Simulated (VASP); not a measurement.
# Pm (Im-3m) in VASP: notebook, part 2 of 2

VASP 6.6.1. The steps go on from the part before.

## (4) Single point, PBE+U, collinear spin, ferromagnetic start (48.02 Å³/atom)

This run uses another cell than the first one, of 48.02 Å³/atom.

File INCAR:

```
PREC = Accurate
ENCUT = 600
EDIFF = 1E-6
ISMEAR = 0
SIGMA = 0.05
LREAL = False
LASPH = True
NELM = 200
ALGO = Normal
ISIF = 2
LWAVE = False
LCHARG = False
ISPIN = 2
MAGMOM = 5.55
LORBIT = 11
LMAXMIX = 6
LDAU = True
LDAUTYPE = 2
LDAUL = 3
LDAUU = 6
LDAUJ = 0
LDAUPRINT = 1
GGA = PE
NBANDS = 18
GGA_COMPAT = False
```

File KPOINTS:

```
regular mesh
0
Gamma
  8 8 8
```

File POSCAR:

```
Pm
1.0
   -2.2896868300      2.2896868300      2.2896868300
    2.2896868300     -2.2896868300      2.2896868300
    2.2896868300      2.2896868300     -2.2896868300
Pm
1
Direct
    0.0000000000      0.0000000000      0.0000000000
```

Potentials or basis: VASP PAW PBE potentials, release 64 (Pm).

The run is started by

```
$ cat potpaw_PBE.64/Pm/POTCAR > POTCAR
$ mpirun -np 1 vasp_std > vasp.out
```

OUTCAR:

```text
PREC = Accurate
   ENCUT = 600
   EDIFF = 1E-6
   ISMEAR = 0
   LREAL = False
   LASPH = True
   NELM = 200
   ISIF = 2
   ISPIN = 2
   LORBIT = 11
   GGA = PE

 ion  position               nearest neighbor table
   1  0.000  0.000  0.000-

  LATTYP: Found a body centered cubic cell.
 ALAT       =     4.5793736600

  Lattice vectors:

 A1 = (  -2.2896868300,   2.2896868300,   2.2896868300)
 A2 = (   2.2896868300,  -2.2896868300,   2.2896868300)
 A3 = (   2.2896868300,   2.2896868300,  -2.2896868300)

Analysis of symmetry for initial positions (statically):
=====================================================================
 Subroutine PRICEL returns:
 Original cell was already a primitive cell.

 Routine SETGRP: Setting up the symmetry group for a
 body centered cubic supercell.

 Subroutine GETGRP returns: Found 48 space group operations
 (whereof 48 operations were pure point group operations)
 out of a pool of 48 trial point group operations.

The static configuration has the point symmetry O_h .

Analysis of symmetry for dynamics (positions and initial velocities):
=====================================================================
 Subroutine PRICEL returns:
 Original cell was already a primitive cell.

 Routine SETGRP: Setting up the symmetry group for a
 body centered cubic supercell.

 Subroutine GETGRP returns: Found 48 space group operations
 (whereof 48 operations were pure point group operations)
 out of a pool of 48 trial point group operations.

The dynamic configuration has the point symmetry O_h .

[... 187 lines left out ...]
  o =  0.0529  v =  0.6124  0.0000 -0.7906  0.0000  0.0000  0.0000 -0.0000  0.0000  0.0000  0.0000  0.0000  0.0000  0.0000  0.0000      0.0000  0.0000  0.0000  0.0000  0.0000  0.0000  0.0000  0.0000  0.0000  0.0000  0.0000  0.0000  0.0000  0.0000
  o =  0.9827  v =  0.0000 -1.0000  0.0000  0.0000  0.0000 -0.0000 -0.0000  0.0000  0.0000  0.0000  0.0000  0.0000  0.0000  0.0000      0.0000  0.0000  0.0000  0.0000  0.0000  0.0000  0.0000  0.0000  0.0000  0.0000  0.0000  0.0000  0.0000  0.0000
  o =  0.9832  v =  0.0000 -0.0000 -0.0000 -0.2618 -0.5910 -0.0000  0.7630  0.0000  0.0000  0.0000  0.0000  0.0000  0.0000  0.0000      0.0000  0.0000  0.0000  0.0000  0.0000  0.0000  0.0000  0.0000  0.0000  0.0000  0.0000  0.0000  0.0000  0.0000
  o =  0.9832  v =  0.0000  0.0000  0.0000  0.9651 -0.1603 -0.0000  0.2070  0.0000  0.0000  0.0000  0.0000  0.0000  0.0000  0.0000      0.0000  0.0000  0.0000  0.0000  0.0000  0.0000  0.0000  0.0000  0.0000  0.0000  0.0000  0.0000  0.0000  0.0000
  o =  0.9832  v = -0.7906  0.0000 -0.6124  0.0000  0.0000  0.0000 -0.0000  0.0000  0.0000  0.0000  0.0000  0.0000  0.0000  0.0000      0.0000  0.0000  0.0000  0.0000  0.0000  0.0000  0.0000  0.0000  0.0000  0.0000  0.0000  0.0000  0.0000  0.0000

 number of electron      14.9999996 magnetization       5.0799406

 Free energy of the ion-electron system (eV)
  ---------------------------------------------------
  ext. energy  EPLUGINS =         0.00000000
  ---------------------------------------------------
  free energy    TOTEN  =        -6.28370065 eV

  energy without entropy =       -6.27990184  energy(sigma->0) =       -6.28180124

 E-fermi :   3.7478     XC(G=0):  -8.5328

 val. band max:        3.7436604909   @ k =   0.5000   0.5000   0.1250
 cond. band min:       3.7555002211   @ k =   0.3750   0.0000   0.0000
 fundamental gap:      0.0118397302
 Fermi energy:         3.7477656893

 spin component 1

 k-point     1 :       0.0000    0.0000    0.0000
  band No.  band energies     occupation
      1     -36.7144      1.00000
      2     -16.6824      1.00000
      3     -16.6824      1.00000
      4     -16.6824      1.00000
      5      -2.5720      1.00000
      6      -2.2005      1.00000
[... 1001 lines left out ...]
     17       8.1623      0.00000
     18      11.8183      0.00000

 [... further k-points ...]
[... 5 lines left out ...]
  --------------------------------------------------------------------------------------
  -------------------------------------------------------------------------------------
  Total       -1.6200163     -1.6200163     -1.6200163      0.0000000     -0.0000000      0.0000000
  in kB      -54.0557283    -54.0557283    -54.0557283      0.0000000     -0.0000000      0.0000000
  external PRESSURE =     -54.0557283 kB  Pullay stress =       0.0000000 kB

 VOLUME and BASIS-vectors are now :
 -----------------------------------------------------------------------------
  energy-cutoff  :      600.00
  volume of cell :       48.02
      direct lattice vectors                 reciprocal lattice vectors
    -2.289686830  2.289686830  2.289686830     0.000000000  0.218370475  0.218370475
     2.289686830 -2.289686830  2.289686830     0.218370475  0.000000000  0.218370475
     2.289686830  2.289686830 -2.289686830     0.218370475  0.218370475  0.000000000

 POSITION                                       TOTAL-FORCE (eV/Angst)
 -----------------------------------------------------------------------------------
      0.00000      0.00000      0.00000         0.000000      0.000000      0.000000
 -----------------------------------------------------------------------------------
    total drift:                                0.000000      0.000000     -0.000000

  FREE ENERGIE OF THE ION-ELECTRON SYSTEM (eV)
  ---------------------------------------------------
  free  energy   TOTEN  =        -6.2837006464 eV

  energy  without entropy=       -6.2799018380  energy(sigma->0) =       -6.28180124

 total charge

# of ion       s       p       d       f       tot
--------------------------------------------------
    1        2.036   5.522   0.489   4.089  12.137

 magnetization (x)

# of ion       s       p       d       f       tot
--------------------------------------------------
    1       -0.009   0.031   0.255   4.086   4.363
```

OSZICAR:

```text
N       E                     dE             d eps       ncg     rms          rms(c)
DAV:   1     0.143585615885E+03    0.14359E+03   -0.65977E+03  2090   0.129E+03
DAV:   2     0.188503386602E+02   -0.12474E+03   -0.11136E+03  2534   0.199E+02
DAV:   3     0.190723641060E+01   -0.16943E+02   -0.16534E+02  2704   0.879E+01
[... 16 lines left out ...]
DAV:  20    -0.628380547455E+01   -0.10943E-03   -0.10444E-03  3024   0.163E-01    0.150E-01
DAV:  21    -0.628369894054E+01    0.10653E-03   -0.82127E-04  2904   0.176E-01    0.243E-02
DAV:  22    -0.628370113624E+01   -0.21957E-05   -0.23130E-05  2988   0.405E-02    0.207E-02
DAV:  23    -0.628370300471E+01   -0.18685E-05   -0.27604E-05  2956   0.354E-02    0.365E-02
DAV:  24    -0.628369997143E+01    0.30333E-05   -0.11318E-05  2772   0.230E-02    0.153E-02
DAV:  25    -0.628370064638E+01   -0.67496E-06   -0.29872E-06  2278   0.124E-02
   1 F= -.62837006E+01 E0= -.62818012E+01  d E =-.379881E-02  mag=     5.0798
```

stdout:

```text
POSCAR found type information on POSCAR Pm
 POSCAR found :  1 types and       1 ions
 scaLAPACK will be used
 LDA part: xc-table for (Slater+PW92), standard interpolation
 POSCAR, INCAR and KPOINTS ok, starting setup
 FFT: planning ... GRIDC
 FFT: planning ... GRID_SOFT
 FFT: planning ... GRID
 WAVECAR not read
 entering main loop
```

Wall time 85 s (1 thread of Intel Xeon 8481C, shared host); peak memory 0.23 GiB.

What came out:

```
Free energy                                           : -6.2837 eV
Pressure                                              : -5.4 GPa
Net moment                                            : 5.08 μB per cell
Site moments                                          : Pm +4.36 μB
Valence electrons inside the program's atomic spheres : Pm 12.14
```

Eigenvalues of the final occupation matrices:
```csv
site,spin,trace,eigenvalues
site 1 f,1,4.09,0.05 0.05 0.05 0.98 0.98 0.98 0.98
site 1 f,2,0.00,0.00 0.00 0.00 0.00 0.00 0.00 0.00
```

Caveat: the magnetic or orbital state may not be the lowest; the cell stands under tension; spin-orbit coupling is left out, which moves the levels of the heavy elements; the U is typed as a test and isn't derived for this compound. The state reached can hang on the start; a lower one may exist.

## (5) Overview

```csv
cell,k mesh,gap on the mesh (eV),pressure (GPa),moment (μB)
"a = 3.521 Å, angles 109.5°, 1 atom",5 × 5 × 5,none,1.7,4.90
"a = 3.638 Å, angles 109.5°, 1 atom",8 × 8 × 8,none,-1.1,4.96
"a = 3.966 Å, angles 109.5°, 1 atom",8 × 8 × 8,none,-5.4,5.08
```

Alike in all rows: task single point; level PBE+U; potentials or basis VASP PAW PBE potentials, release 64 (Pm); spin collinear, ferromagnetic start; Pm f U = 6.0 eV; cutoff (eV) 600; smearing gaussian 0.05 eV.

Caveats: some runs use coarse meshes; the magnetic or orbital state may not be the lowest; spin-orbit coupling is left out, which moves the levels of the heavy elements; the U is typed as a test and isn't derived for this compound; the cell stands under tension (at least some runs).

Total energies depend on the potentials used, so only differences within one code and one set of settings carry meaning.

The gap in the log of VASP goes by the Fermi energy; the results here count the filled bands.